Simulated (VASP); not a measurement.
# WS2 in VASP: single point with PBEsol

Aim: the single point of WS2 with PBEsol.

Everything below comes from runs of VASP 6.6.1. Logs are shortened: lines on timing, memory, paths and dates and some standing lists are left out, and cuts for length are marked.

## 1. The cell of the first run

The cell holds a slab with vacuum, 3 atoms: a = 3.146 Å, b = 3.146 Å, c = 16.953 Å, α = 90.00°, β = 90.00°, γ = 120.00°.

## 2. Single point, PBEsol (atoms moved at random)

The input, INCAR:

```
PREC = Accurate ; ENCUT = 520
EDIFF = 1E-6 ; ISMEAR = 0
SIGMA = 0.05 ; LREAL = F
LASPH = T ; NELM = 80
ALGO = Normal ; ISIF = 2
LWAVE = F ; LCHARG = F
GGA = PS ; NBANDS = 20
```

The input, KPOINTS:

```
regular mesh
0
Gamma
  12 12 2
```

The input, POSCAR:

```
WS2
1.0
    3.1457762248      0.0000000000      0.0000000000
   -1.5728881124      2.7243221253      0.0000000000
    0.0000000000      0.0000000000     16.9534210846
W S
1 2
Direct
    0.3350032307      0.6814072064      0.0030866657
    0.6782838066      0.3314673989      0.9045743392
    0.6533796294      0.3204587281      0.0923389951
```

Potentials or basis: VASP PAW PBE potentials, release 64 (W_sv, S).

Command:

```
cat potpaw_PBE.64/W_sv/POTCAR potpaw_PBE.64/S/POTCAR > POTCAR
mpirun -np 1 vasp_std > vasp.out
```

OUTCAR:

```text
PREC = Accurate
   ENCUT = 520
   EDIFF = 1E-6
   ISMEAR = 0
   LREAL = F
   LASPH = T
   NELM = 80
   ISIF = 2
   GGA = PS

 ion  position               nearest neighbor table
   1  0.335  0.681  0.003-   3 2.31   3 2.39   3 2.40   2 2.43   2 2.45   2 2.52
   2  0.678  0.331  0.905-   1 2.43   1 2.45   1 2.52
   3  0.653  0.320  0.092-   1 2.31   1 2.39   1 2.40

  LATTYP: Found a hexagonal cell.
 ALAT       =     3.1457762248
 C/A-ratio  =     5.3892648024

  Lattice vectors:

 A1 = (   3.1457762248,   0.0000000000,   0.0000000000)
 A2 = (  -1.5728881124,   2.7243221253,   0.0000000000)
 A3 = (   0.0000000000,   0.0000000000,  16.9534210846)

Analysis of symmetry for initial positions (statically):
=====================================================================
 Subroutine PRICEL returns:
 Original cell was already a primitive cell.

 Routine SETGRP: Setting up the symmetry group for a
 hexagonal supercell.

 Subroutine GETGRP returns: Found  1 space group operations
 (whereof  1 operations were pure point group operations)
 out of a pool of 24 trial point group operations.

The static configuration has the point symmetry C_1 .

Analysis of symmetry for dynamics (positions and initial velocities):
=====================================================================
 Subroutine PRICEL returns:
 Original cell was already a primitive cell.

 Routine SETGRP: Setting up the symmetry group for a
 hexagonal supercell.

 Subroutine GETGRP returns: Found  1 space group operations
 (whereof  1 operations were pure point group operations)
 out of a pool of 24 trial point group operations.

The dynamic configuration has the point symmetry C_1 .

 Subroutine INISYM returns: Found  1 space group operations
 (whereof  1 operations are pure point group operations),
 and found     1 'primitive' translations

----------------------------------------------------------------------------------------

                                     Primitive cell

  volume of cell :     145.2926

  direct lattice vectors                    reciprocal lattice vectors
     3.145776225  0.000000000  0.000000000     0.317886566  0.183531894  0.000000000
    -1.572888112  2.724322125  0.000000000     0.000000000  0.367063788  0.000000000
     0.000000000  0.000000000 16.953421085     0.000000000  0.000000000  0.058985145

  length of vectors
     3.145776225  3.145776225 16.953421085     0.367063788  0.367063788  0.058985145

  position of ions in fractional coordinates (direct lattice)
     0.335003231  0.681407206  0.003086666
     0.678283807  0.331467399  0.904574339
     0.653379629  0.320458728  0.092338995

  ion indices of the primitive-cell ions
   primitive index   ion index
                 1           1
                 2           2
                 3           3

----------------------------------------------------------------------------------------

 KPOINTS: regular mesh

Automatic generation of k-mesh.
 Grid dimensions read from file:
 generate k-points for:   12   12    2

 Generating k-lattice:

  Cartesian coordinates                     Fractional coordinates (reciprocal lattice)
     0.026490547  0.015294325  0.000000000     0.083333333  0.000000000  0.000000000
     0.000000000  0.030588649  0.000000000     0.000000000  0.083333333  0.000000000
     0.000000000  0.000000000  0.029492572     0.000000000  0.000000000  0.500000000

  Length of vectors
     0.030588649  0.030588649  0.029492572

  Shift w.r.t. Gamma in fractional coordinates (k-lattice)
     0.000000000  0.000000000  0.000000000

 Subroutine IBZKPT returns following result:
 ===========================================

 Found    148 irreducible k-points:

 Following reciprocal coordinates:
            Coordinates               Weight
  0.000000  0.000000  0.000000      1.000000
  0.083333  0.000000  0.000000      2.000000
  0.000000  0.083333  0.000000      2.000000
 -0.083333  0.083333  0.000000      2.000000
  0.166667  0.000000  0.000000      2.000000
  0.000000  0.166667  0.000000      2.000000
[... 16 lines left out ...]
  0.166667  0.083333  0.000000      2.000000
 -0.083333  0.250000  0.000000      2.000000
 [... further k-points ...]
   k-points           NKPTS =    148   k-points in BZ     NKDIM =    148   number of bands    NBANDS=     20
   number of dos      NEDOS =    301   number of ions     NIONS =      3
   total plane-waves  NPLWV =  72576
   dimension x,y,z NGX =    24 NGY =   24 NGZ =  126
   dimension x,y,z NGXF=    48 NGYF=   48 NGZF=  252
   ions per type =               1   2
   NGX,Y,Z   is equivalent  to a cutoff of  12.68, 12.68, 12.36 a.u.
   NGXF,Y,Z  is equivalent  to a cutoff of  25.37, 25.37, 24.71 a.u.
 SYSTEM =  unknown system
   PREC   = accura    normal or accurate (medium, high low for compatibility)
   ISTART =      0    job   : 0-new  1-cont  2-samecut
   ICHARG =      2    charge: 1-file 2-atom 10-const
   ISPIN  =      1    spin polarized calculation?
   LNONCOLLINEAR =      F non collinear calculations
   LSORBIT =      F    spin-orbit coupling
   LASPH  =      T    aspherical Exc in radial PAW
   ENCUT  =  520.0 eV  38.22 Ry    6.18 a.u.   5.85  5.85 31.52*2*pi/ulx,y,z
   NELM   =     80;   NELMIN=  2; NELMDL= -5     # of ELM steps
   EDIFF  = 0.1E-05   stopping-criterion for ELM
   LREAL  =      F    real-space projection
   EDIFFG = 0.1E-04   stopping-criterion for IOM
   NSW    =      0    number of steps for IOM
   IBRION =     -1    ionic relax: 0-MD 1-quasi-New 2-CG
   NFREE  =      0    steps in history (QN), initial steepest desc. (CG)
   ISIF   =      2    stress and relaxation
   ISYM   =      2    0-nonsym 1-usesym 2-fastsym
   POTIM  = 0.5000    time-step for ionic-motion
   TEBEG  =    0.0;   TEEND  =   0.0 temperature during run
   PSTRESS=    0.0 pullay stress
   NELECT =      26.0000    total number of electrons
   NUPDOWN=      -1.0000    fix difference up-down
   EMIN   =  10.00;   EMAX   =-10.00  energy-range for DOS
   EFERMI =   0.00;   METHOD = LEGACY
   ISMEAR =     0;   SIGMA  =   0.05  broadening in eV -4-tet -1-fermi 0-gaus
   EFERMI_NEDOS =   21; number of points for ismear=-14 and -15
   IALGO  =     38    algorithm
   IMIX   =      4    mixing-type and parameters
     AMIX     =   0.40;   BMIX     =  1.00
     AMIX_MAG =   1.60;   BMIX_MAG =  1.00
  volume/ion in A,a.u.               =      48.43       326.83
  Fermi-wavevector in a.u.,A,eV,Ry     =   0.922539  1.743346 11.579622  0.851078
  Thomas-Fermi vector in A             =   2.048077
   LORBIT       =      0    0 simple, 1 ext, 2 COOP (PROOUT), +10 PAW based schemes
   GGA     = PS    functional components
   LHFCALC =     F    Hartree Fock is set to
   AEXX    =    0.0000 exact exchange contribution
   IVDW    =     0    specifies the selected vdW correction
   LEPSILON=     F    determine dielectric tensor
   LRPA    =     F    only Hartree local field effects (RPA)
 non-spin polarized calculation
 Gauss-broadening in eV      SIGMA  =   0.05
  energy-cutoff  :      520.00
  volume of cell :      145.29
 maximum number of plane-waves:      3942
   NGX = 11   NGY = 11   NGZ = 63

 number of electron      26.0000000 magnetization

 Free energy of the ion-electron system (eV)
  ---------------------------------------------------
  ext. energy  EPLUGINS =         0.00000000
  ---------------------------------------------------
  free energy    TOTEN  =       -25.08238028 eV

  energy without entropy =      -25.08238028  energy(sigma->0) =      -25.08238028

 E-fermi :  -0.6899     XC(G=0):  -4.6230

 val. band max:       -1.1380736622   @ k =   0.3333   0.3333   0.5000
 cond. band min:       0.6558768286   @ k =  -0.3333   0.1667   0.5000
 fundamental gap:      1.7939504908
 Fermi energy:        -0.6899324793

 k-point     1 :       0.0000    0.0000    0.0000
  band No.  band energies     occupation
      1     -75.0629      2.00000
      2     -39.3374      2.00000
      3     -39.1415      2.00000
      4     -39.1266      2.00000
      5     -15.9456      2.00000
      6     -14.3225      2.00000
[... 12 lines left out ...]
     19       4.3991      0.00000
     20       4.5766      0.00000

 k-point     2 :       0.0833    0.0000    0.0000
  band No.  band energies     occupation
      1     -75.0616      2.00000
      2     -39.3328      2.00000
      3     -39.1606      2.00000
      4     -39.1394      2.00000
      5     -15.8267      2.00000
      6     -14.2740      2.00000
[... 12 lines left out ...]
     19       4.5429      0.00000
     20       4.9765      0.00000

 k-point     3 :       0.0000    0.0833    0.0000
  band No.  band energies     occupation
      1     -75.0616      2.00000
      2     -39.3328      2.00000
      3     -39.1675      2.00000
      4     -39.1328      2.00000
      5     -15.8243      2.00000
      6     -14.2773      2.00000
[... 12 lines left out ...]
     19       4.5466      0.00000
     20       4.9656      0.00000

 k-point     4 :      -0.0833    0.0833    0.0000
  band No.  band energies     occupation
      1     -75.0616      2.00000
      2     -39.3329      2.00000
      3     -39.1573      2.00000
      4     -39.1424      2.00000
      5     -15.8284      2.00000
      6     -14.2717      2.00000
[... 12 lines left out ...]
     19       4.5420      0.00000
     20       4.9823      0.00000

 k-point     5 :       0.1667    0.0000    0.0000
  band No.  band energies     occupation
      1     -75.0580      2.00000
      2     -39.3204      2.00000
      3     -39.2283      2.00000
      4     -39.1577      2.00000
      5     -15.4883      2.00000
      6     -14.1354      2.00000
[... 12 lines left out ...]
     19       4.9517      0.00000
     20       5.7556      0.00000
[... 353 lines left out ...]
      6     -14.1822      2.00000
[... 12 lines left out ...]
     19       4.8249      0.00000
     20       5.5950      0.00000

 k-point    22 :      -0.1667    0.0833    0.0000
  band No.  band energies     occupation
      1     -75.0591      2.00000
      2     -39.3245      2.00000
      3     -39.1982      2.00000
      4     -39.1600      2.00000
      5     -15.6034      2.00000
      6     -14.1727      2.00000
[... 12 lines left out ...]
     19       4.8131      0.00000
     20       5.6068      0.00000

 k-point    23 :       0.1667    0.0833    0.0000
  band No.  band energies     occupation
      1     -75.0548      2.00000
      2     -39.3101      2.00000
      3     -39.2883      2.00000
      4     -39.1719      2.00000
      5     -15.1679      2.00000
      6     -14.0188      2.00000
[... 12 lines left out ...]
     19       5.3566      0.00000
     20       6.2049      0.00000

 k-point    24 :      -0.0833    0.2500    0.0000
  band No.  band energies     occupation
      1     -75.0548      2.00000
      2     -39.3115      2.00000
      3     -39.2892      2.00000
      4     -39.1699      2.00000
      5     -15.1672      2.00000
      6     -14.0188      2.00000
[... 12 lines left out ...]
     19       5.3517      0.00000
     20       6.2216      0.00000

 [... further k-points ...]
[... 5 lines left out ...]
  --------------------------------------------------------------------------------------
  -------------------------------------------------------------------------------------
  Total       -0.6791064      0.2433366     -1.1332181      0.0713181      0.8134737      0.7701396
  in kB       -7.4886713      2.6833315    -12.4962713      0.7864422      8.9703724      8.4925171
  external PRESSURE =      -5.7672037 kB  Pullay stress =       0.0000000 kB

 VOLUME and BASIS-vectors are now :
 -----------------------------------------------------------------------------
  energy-cutoff  :      520.00
  volume of cell :      145.29
      direct lattice vectors                 reciprocal lattice vectors
     3.145776225  0.000000000  0.000000000     0.317886566  0.183531894  0.000000000
    -1.572888112  2.724322125  0.000000000     0.000000000  0.367063788  0.000000000
     0.000000000  0.000000000 16.953421085     0.000000000  0.000000000  0.058985145

 POSITION                                       TOTAL-FORCE (eV/Angst)
 -----------------------------------------------------------------------------------
     -0.01793      1.85637      0.05233         0.462990     -1.336653     -2.513200
      1.61237      0.90302     15.33563        -0.462131      0.379886      1.541872
      1.55134      0.87303      1.56546        -0.000859      0.956767      0.971328
 -----------------------------------------------------------------------------------
    total drift:                                0.000060     -0.000128     -0.000075

  FREE ENERGIE OF THE ION-ELECTRON SYSTEM (eV)
  ---------------------------------------------------
  free  energy   TOTEN  =       -25.0823802838 eV

  energy  without entropy=      -25.0823802838  energy(sigma->0) =      -25.08238028
```

Wall time 7.5 min (1 thread of Intel Xeon 8481C, shared host); peak memory 0.53 GiB.

Results:

| Property | Result |
| --- | --- |
| Free energy | -25.0824 eV |
| Largest force | 2.884 eV/Å |
| Band gap on the k mesh | 1.79 eV (least direct gap 2.00 eV) |

Forces on the atoms (eV/Å):
```
W    0.463 -1.337 -2.513
S   -0.462  0.380  1.542
S   -0.001  0.957  0.971
```

Caveat: the cell differs from its parent crystal (atoms moved at random); there is no dipole correction, which matters where the two faces differ; the PAW data sets were made with another functional, which shifts forces and pressure a little; spin-orbit coupling is left out, which moves the levels of the heavy elements.
